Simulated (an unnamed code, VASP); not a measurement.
**Cs2SnI6: VASP beside the unnamed code**

```
Cs Sn I
1.0
     0.00000    5.86058    5.86058
     5.86058    0.00000    5.86058
     5.86058    5.86058    0.00000
Cs Sn I
2 1 6
Direct
  0.25000 0.25000 0.25000
  0.75000 0.75000 0.75000
  0.00000 0.00000 0.00000
  0.24365 0.75635 0.75635
  0.24365 0.75635 0.24365
  0.75635 0.24365 0.75635
  0.75635 0.24365 0.24365
  0.75635 0.75635 0.24365
  0.24365 0.24365 0.75635
```

Alike in both runs: task single point; functional r2SCAN; k mesh 4 × 4 × 4; no spin polarisation.

```csv
,VASP,unnamed code
version,VASP 6.6.1,unnamed code
potentials or method,"VASP PAW PBE potentials, release 64 (Cs_sv, Sn_d, I)","plane waves, PAW"
plane-wave cutoff (eV),550,500
occupations,"gaussian, width 0.01 eV",fixed
valence electrons in the cell,74,134
```

```csv
,VASP,unnamed code,unnamed code less VASP
gap on the k mesh at the Fermi level (eV),0.50,0.50,+0.003
pressure (GPa),0.7,0.7,-0.01
rms of the force components (eV/Å),0.085,0.084,-0.0012
```

VASP's potentials were made for PBE, not for r2SCAN. Atom by atom the forces differ by 0.001 eV/Å (rms over components). VASP's potentials hold 74 valence electrons a cell and the unnamed code's 134, so a difference there can come from the potentials and not from the codes.

Neither program's run includes spin-orbit coupling.

How long it took:

- unnamed code: 18 s of wall time on 2 threads of an Arm Neoverse V2, started by `dft run input.yaml --threads 2 --pin off --max-ram 3686MiB --backend cpu --events-out ev --progress --plain --runs-dir out`.

Each run was timed once on a host shared with other jobs, which can slow it. A time includes anything else that the run computed. The unnamed code was a development build.
